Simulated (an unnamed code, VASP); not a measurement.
## W: VASP beside the unnamed code

```xyz
1
Lattice="0.0000 1.8676 2.0300 1.8676 0.0000 2.0300 1.8676 1.8676 0.0000" Properties=species:S:1:pos:R:3 pbc="T T T"
W     0.0000    0.0000    0.0000
```

Change from the starting cell: strain -0.080 along x and y, +0.000 along z, atoms carried along.

Alike in both runs: task single point; functional r2SCAN; k mesh 20 × 20 × 20; occupations gaussian, width 0.15 eV; no spin polarisation.

|  | VASP | unnamed code |
| --- | --- | --- |
| version | VASP 6.6.1 | unnamed code |
| potentials or method | VASP PAW PBE potentials, release 64 (W_sv) | scalar-relativistic, plane waves, PAW |
| plane-wave cutoff (eV) | 520 | 500 |
| valence electrons in the cell | 14 | 14 |

VASP gave:

* gap on the k mesh at the Fermi level (eV): none
* pressure (GPa): 55.0
* traceless stress, the component that is largest in VASP (GPa): 11.33

Q: Which values does the unnamed code return?

A: gap on the k mesh at the Fermi level (eV): none; pressure (GPa): 52.7; traceless stress, the component that is largest in VASP (GPa): 11.24.

VASP's potentials were made for PBE, not for r2SCAN. A gap of «none» marks a metal or a gap that the smearing closes. Both programs put the cell under a high pressure, so it lies far from rest at this level.

Spin-orbit coupling is off throughout.
